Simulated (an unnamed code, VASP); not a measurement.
## One calculation of Si2PbO3, two programs

```xyz
6
Lattice="3.0810 0.0000 0.0000 -1.5405 2.6682 0.0000 0.0000 0.0000 13.3127" Properties=species:S:1:pos:R:3 pbc="T T T"
Si    1.5405    0.8894    1.3400
Si    0.0000    1.7788   11.9727
Pb    0.0000    0.0000    6.6564
O     0.0000    0.0000    0.0000
O     0.0000    1.7788    2.0485
O     1.5405    0.8894   11.2642
```

Alike in both runs: functional PBE; k mesh 12 × 12 × 4; occupations gaussian, width 0.1 eV; no spin polarisation.

The unnamed code relaxed the structure, and its values are those at the end. VASP's run is a single point on that final structure, the one shown.

```csv
,VASP,unnamed code
version,VASP 6.6.1,unnamed code
potentials or method,"VASP PAW PBE potentials, release 64 (Si, Pb_d, O)","scalar-relativistic, plane waves, PAW"
plane-wave cutoff (eV),520,420
valence electrons in the cell,40,40
```

|  | VASP | unnamed code | unnamed code less VASP |
| --- | --- | --- | --- |
| gap on the k mesh at the Fermi level (eV) | none | none | - |
| pressure (GPa) | 0.1 | 0.0 | -0.06 |
| rms of the force components (eV/Å) | 0.004 | 0.001 | -0.0023 |

A gap of «none» marks a metal or a gap that the smearing closes.

Spin-orbit coupling is off throughout.

Time and hardware:

|  | unnamed code | VASP |
| --- | --- | --- |
| wall time | 13 s | not given |
| run on | 1 thread | 1 core |
| processor | AMD EPYC 9R45 (Zen 5) | Intel Xeon 6975P-C (Granite Rapids) |
| launch command | `dft run input.yaml --threads 1 --pin off --max-ram 2048MiB --backend cpu --events-out ev --progress --plain --runs-dir out` | `mpirun -np 1 vasp_std > vasp.out` |

Each time is that of a single run on a host shared with other jobs, which can slow it. The unnamed code's time covers its whole relaxation, of 2 steps. The unnamed code was a development build.
